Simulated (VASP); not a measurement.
# Ga3P3 in VASP: notebook, part 2 of 2

VASP 6.6.1.

## (3) Single point, PBE, collinear spin, ferromagnetic start

Input file INCAR:

```
PREC = Accurate
ENCUT = 520
EDIFF = 1E-6
ISMEAR = 0
SIGMA = 0.05
LREAL = F
LASPH = T
NELM = 150
ALGO = Normal
ISIF = 2
LWAVE = F
LCHARG = F
ISPIN = 2
MAGMOM = 0.4 0.4 0.4 0.4 0.4 0.4
LORBIT = 11
GGA = PE
NBANDS = 40
```

Input file KPOINTS:

```
regular mesh
0
Gamma
  1 1 1
```

Input file POSCAR:

```
GaP
1.0
   12.4000000000      0.0000000000      0.0000000000
    0.0000000000     13.3000000000      0.0000000000
    0.0000000000      0.0000000000      9.9000000000
Ga P
3 3
Direct
    0.3928052800      0.4418563990      0.4973887983
    0.6162717372      0.4437490161      0.4861445188
    0.5040878525      0.6225273042      0.5142105270
    0.5056263518      0.3112721661      0.5067533049
    0.3268698289      0.5977566488      0.4860240950
    0.6825008978      0.5992967826      0.5083905127
```

Potentials or basis: VASP PAW PBE potentials, release 64 (Ga_d, P).

Run with:

```sh
$ cat potpaw_PBE.64/Ga_d/POTCAR potpaw_PBE.64/P/POTCAR > POTCAR
$ mpirun -np 1 vasp_gam > vasp.out
```

OUTCAR:

```text
PREC = Accurate
   ENCUT = 520
   EDIFF = 1E-6
   ISMEAR = 0
   LREAL = F
   LASPH = T
   NELM = 150
   ISIF = 2
   ISPIN = 2
   LORBIT = 11
   GGA = PE

 ion  position               nearest neighbor table
   1  0.393  0.442  0.497-   5 2.23   4 2.23   2 2.77   3 2.78
   2  0.616  0.444  0.486-   6 2.24   4 2.24   3 2.77   1 2.77
   3  0.504  0.623  0.514-   6 2.23   5 2.24   2 2.77   1 2.78
   4  0.506  0.311  0.507-   1 2.23   2 2.24
   5  0.327  0.598  0.486-   1 2.23   3 2.24
   6  0.683  0.599  0.508-   3 2.23   2 2.24

  LATTYP: Found a simple orthorhombic cell.
 ALAT       =     9.9000000000
 B/A-ratio  =     1.2525252525
 C/A-ratio  =     1.3434343434

  Lattice vectors:

 A1 = (   0.0000000000,   0.0000000000,   9.9000000000)
 A2 = (  12.4000000000,   0.0000000000,   0.0000000000)
 A3 = (   0.0000000000,  13.3000000000,   0.0000000000)

Analysis of symmetry for initial positions (statically):
=====================================================================
 Subroutine PRICEL returns:
 Original cell was already a primitive cell.

 Routine SETGRP: Setting up the symmetry group for a
 simple orthorhombic supercell.

 Subroutine GETGRP returns: Found  1 space group operations
 (whereof  1 operations were pure point group operations)
 out of a pool of  8 trial point group operations.

The static configuration has the point symmetry C_1 .

Analysis of symmetry for dynamics (positions and initial velocities):
=====================================================================
 Subroutine PRICEL returns:
 Original cell was already a primitive cell.

 Routine SETGRP: Setting up the symmetry group for a
 simple orthorhombic supercell.

 Subroutine GETGRP returns: Found  1 space group operations
 (whereof  1 operations were pure point group operations)
 out of a pool of  8 trial point group operations.

The dynamic configuration has the point symmetry C_1 .

Analysis of structural, dynamic, and magnetic symmetry:
=====================================================================
 Subroutine PRICEL returns:
 Original cell was already a primitive cell.

 Routine SETGRP: Setting up the symmetry group for a
 simple orthorhombic supercell.

 Subroutine GETGRP returns: Found  1 space group operations
 (whereof  1 operations were pure point group operations)
 out of a pool of  8 trial point group operations.

The overall configuration has the point symmetry C_1 .

 Subroutine INISYM returns: Found  1 space group operations
 (whereof  1 operations are pure point group operations),
 and found     1 'primitive' translations

----------------------------------------------------------------------------------------

                                     Primitive cell

  volume of cell :    1632.7080

  direct lattice vectors                    reciprocal lattice vectors
    12.400000000  0.000000000  0.000000000     0.080645161  0.000000000  0.000000000
     0.000000000 13.300000000  0.000000000     0.000000000  0.075187970  0.000000000
[... 71 lines left out ...]
   EDIFFG = 0.1E-04   stopping-criterion for IOM
   NSW    =      0    number of steps for IOM
   IBRION =     -1    ionic relax: 0-MD 1-quasi-New 2-CG
   NFREE  =      0    steps in history (QN), initial steepest desc. (CG)
   ISIF   =      2    stress and relaxation
   ISYM   =      2    0-nonsym 1-usesym 2-fastsym
   POTIM  = 0.5000    time-step for ionic-motion
   TEBEG  =    0.0;   TEEND  =   0.0 temperature during run
   PSTRESS=    0.0 pullay stress
   NELECT =      54.0000    total number of electrons
   NUPDOWN=      -1.0000    fix difference up-down
   EMIN   =  10.00;   EMAX   =-10.00  energy-range for DOS
   EFERMI =   0.00;   METHOD = LEGACY
   ISMEAR =     0;   SIGMA  =   0.05  broadening in eV -4-tet -1-fermi 0-gaus
   EFERMI_NEDOS =   21; number of points for ismear=-14 and -15
   IALGO  =     38    algorithm
   IMIX   =      4    mixing-type and parameters
     AMIX     =   0.40;   BMIX     =  1.00
     AMIX_MAG =   1.60;   BMIX_MAG =  1.00
  volume/ion in A,a.u.               =     272.12      1836.34
  Fermi-wavevector in a.u.,A,eV,Ry     =   0.525497  0.993045  3.757204  0.276147
  Thomas-Fermi vector in A             =   1.545749
   LORBIT       =     11    0 simple, 1 ext, 2 COOP (PROOUT), +10 PAW based schemes
   GGA     = PE    functional components
   LHFCALC =     F    Hartree Fock is set to
   AEXX    =    0.0000 exact exchange contribution
   IVDW    =     0    specifies the selected vdW correction
   LEPSILON=     F    determine dielectric tensor
   LRPA    =     F    only Hartree local field effects (RPA)
 spin polarized calculation
 Gauss-broadening in eV      SIGMA  =   0.05
  energy-cutoff  :      520.00
  volume of cell :     1632.71
 maximum number of plane-waves:     21982
 NGX is ok and might be reduce to    96
   NGX = 47   NGY = 49   NGZ = 37

 number of electron      54.0000008 magnetization       0.0002747

 number of electron      54.0000008 magnetization      -0.0000008

 Free energy of the ion-electron system (eV)
  ---------------------------------------------------
  ext. energy  EPLUGINS =         0.00000000
  ---------------------------------------------------
  free energy    TOTEN  =       -21.14172520 eV

  energy without entropy =      -21.14172520  energy(sigma->0) =      -21.14172520

 E-fermi :  -4.3797     XC(G=0):  -1.5527

 val. band max:       -4.6457380166   @ k =   0.0000   0.0000   0.0000
 cond. band min:      -3.9792053672   @ k =   0.0000   0.0000   0.0000
 fundamental gap:      0.6665326494
 Fermi energy:        -4.3796608291

 spin component 1

 k-point     1 :       0.0000    0.0000    0.0000
  band No.  band energies     occupation
      1     -19.5782      1.00000
      2     -19.4592      1.00000
      3     -19.4573      1.00000
      4     -19.4545      1.00000
      5     -19.4173      1.00000
      6     -19.3714      1.00000
[... 31 lines left out ...]
     38       0.7645      0.00000
     39       0.9362      0.00000
 Fermi energy:        -4.3796608291

 spin component 2

 k-point     1 :       0.0000    0.0000    0.0000
  band No.  band energies     occupation
      1     -19.5782      1.00000
      2     -19.4592      1.00000
      3     -19.4573      1.00000
      4     -19.4545      1.00000
      5     -19.4173      1.00000
      6     -19.3714      1.00000
[... 31 lines left out ...]
     38       0.7614      0.00000
     39       0.9348      0.00000
 [bands above 39 left out]

------------------------ aborting loop because EDIFF is reached ----------------------------------------

  FORCE on cell =-STRESS in cart. coord.  units (eV):
  Direction    XX          YY          ZZ          XY          YZ          ZX
  --------------------------------------------------------------------------------------
  -------------------------------------------------------------------------------------
  Total        0.0093762     -0.1145264      0.0337104      0.0964761      0.0087967     -0.0025252
  in kB        0.0092008     -0.1123848      0.0330800      0.0946720      0.0086322     -0.0024780
  external PRESSURE =      -0.0233680 kB  Pullay stress =       0.0000000 kB

 VOLUME and BASIS-vectors are now :
 -----------------------------------------------------------------------------
  energy-cutoff  :      520.00
  volume of cell :     1632.71
      direct lattice vectors                 reciprocal lattice vectors
    12.400000000  0.000000000  0.000000000     0.080645161  0.000000000  0.000000000
     0.000000000 13.300000000  0.000000000     0.000000000  0.075187970  0.000000000
     0.000000000  0.000000000  9.900000000     0.000000000  0.000000000  0.101010101

 POSITION                                       TOTAL-FORCE (eV/Angst)
 -----------------------------------------------------------------------------------
      4.87079      5.87669      4.92415        -0.007406     -0.026395      0.015216
      7.64177      5.90186      4.81283         0.010680     -0.001066      0.007585
      6.25069      8.27961      5.09068         0.024293      0.003074      0.018214
      6.26977      4.13992      5.01686        -0.024542      0.040464     -0.013344
      4.05319      7.95016      4.81164         0.010486     -0.021767     -0.016130
      8.46301      7.97065      5.03307        -0.013511      0.005690     -0.011540
 -----------------------------------------------------------------------------------
    total drift:                               -0.000461      0.000007     -0.001228

  FREE ENERGIE OF THE ION-ELECTRON SYSTEM (eV)
  ---------------------------------------------------
  free  energy   TOTEN  =       -21.1417252007 eV

  energy  without entropy=      -21.1417252007  energy(sigma->0) =      -21.14172520

 total charge

# of ion       s       p       d       tot
------------------------------------------
    1        0.974   0.706   9.977  11.657
    2        0.978   0.693   9.977  11.648
    3        0.976   0.697   9.977  11.651
    4        1.092   1.375   0.000   2.467
    5        1.092   1.375   0.000   2.467
    6        1.092   1.376   0.000   2.467
--------------------------------------------------
tot          6.204   6.222  29.932  42.357

 magnetization (x)

# of ion       s       p       d       tot
------------------------------------------
    1        0.000   0.000   0.000   0.000
    2        0.000   0.000  -0.000   0.000
    3       -0.000   0.000  -0.000   0.000
    4       -0.000  -0.000   0.000  -0.000
    5        0.000  -0.000   0.000   0.000
    6        0.000  -0.000   0.000  -0.000
--------------------------------------------------
tot          0.000   0.000  -0.000   0.000
```

OSZICAR:

```text
N       E                     dE             d eps       ncg     rms          rms(c)
DAV:   1     0.324796253504E+03    0.32480E+03   -0.20074E+04   192   0.940E+02
DAV:   2     0.218155463511E+02   -0.30298E+03   -0.29742E+03   240   0.201E+02
[... 20 lines left out ...]
DAV:  23    -0.211417081571E+02   -0.16400E-04   -0.11850E-06   144   0.613E-03    0.475E-04
DAV:  24    -0.211417162969E+02   -0.81398E-05   -0.35012E-07   120   0.415E-03    0.341E-04
DAV:  25    -0.211417212950E+02   -0.49980E-05   -0.24917E-07   128   0.250E-03    0.243E-04
DAV:  26    -0.211417233287E+02   -0.20337E-05   -0.10341E-07   144   0.214E-03    0.161E-04
DAV:  27    -0.211417248724E+02   -0.15437E-05   -0.10133E-07   128   0.198E-03    0.910E-05
DAV:  28    -0.211417252007E+02   -0.32833E-06   -0.27417E-08   136   0.982E-04
   1 F= -.21141725E+02 E0= -.21141725E+02  d E =-.141791E-13  mag=     0.0000
```

stdout:

```text
POSCAR found type information on POSCAR GaP
 POSCAR found :  2 types and       6 ions
 scaLAPACK will be used
 LDA part: xc-table for (Slater+PW92), standard interpolation
 POSCAR, INCAR and KPOINTS ok, starting setup
 FFT: planning ... GRIDC
 FFT: planning ... GRID_SOFT
 FFT: planning ... GRID
 WAVECAR not read
 entering main loop
```

It took 5.1 min on 1 thread of Intel Xeon Platinum 8488C (Sapphire Rapids), shared host; peak memory 1.7 GiB.

What came out:

* Free energy: -21.1417 eV
* Largest force: 0.049 eV/Å
* Gap between the frontier levels: 0.67 eV
* Net moment: 0.00 μB per cell
* Valence electrons inside the program's atomic spheres: Ga 11.66, 11.65; P 2.47

Forces on the atoms (eV/Å):
```
Ga  -0.007 -0.026  0.015
Ga   0.011 -0.001  0.008
Ga   0.024  0.003  0.018
P   -0.025  0.040 -0.013
P    0.010 -0.022 -0.016
P   -0.014  0.006 -0.012
```

Levels at points of the mesh, in eV from the valence-band top:
Spin up:
```csv
k point,band 24,band 25,band 26,band 27,band 28,band 29,band 30,band 31
"(0.00, 0.00, 0.00)",-1.42,-1.23,-0.07,0.00,0.67,2.87,3.06,3.14
```
Spin down:
| k point | band 23 | band 24 | band 25 | band 26 | band 27 | band 28 | band 29 | band 30 | band 31 | band 32 |
| --- | --- | --- | --- | --- | --- | --- | --- | --- | --- | --- |
| (0.00, 0.00, 0.00) | -1.45 | -1.42 | -1.23 | -0.07 | 0.00 | 0.67 | 2.87 | 3.06 | 3.14 | 3.50 |
